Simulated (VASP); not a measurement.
Wanted: the native input for a VASP 6.6.1 run.

```yaml
Task: single point
Functional: LDA
Potentials_or_basis: VASP PAW LDA potentials, release 64 (B, As)
Cutoff: 500 eV
k_mesh: 10 × 10 × 10
Occupations: gaussian, width 0.01 eV
Spin: no spin polarisation
Dipole_correction: no
Further_INCAR_settings: ALGO = Normal; EDIFF = 1e-06; NBANDS = 11
```

The structure of BAs lies in POSCAR:

```
BAs
1.0
    0.0000000000      2.3459131789      2.3459131789
    2.3459131789      0.0000000000      2.3459131789
    2.3459131789      2.3459131789      0.0000000000
B As
1 1
Direct
    0.0000000000      0.0000000000      0.0000000000
    0.7500000000      0.7500000000      0.7500000000
```

One way to write it, as run:

INCAR

```
ALGO = Normal
EDIFF = 1E-6
ENCUT = 500
GGA = CA
GGA_COMPAT = False
ISIF = 2
ISMEAR = 0
LASPH = True
LCHARG = False
LREAL = False
LWAVE = False
NBANDS = 11
NELM = 120
PREC = Accurate
SIGMA = 0.01
```

KPOINTS

```
k-points
0
Gamma
  10 10 10
```

Potentials or basis: VASP PAW LDA potentials, release 64 (B, As).

Run with:

```bash
$ cat potpaw_LDA.64/B/POTCAR potpaw_LDA.64/As/POTCAR > POTCAR
$ mpirun -np 1 vasp_std > vasp.out
```

Results of the run:

* Pressure: 5.1 GPa
* Band gap on the k mesh: 1.07 eV (least direct gap 3.32 eV)

Caveat: the cell stands under pressure.

It took 4.2 s on 1 thread of Intel Xeon 8481C (shared host), peak memory 0.14 GiB.
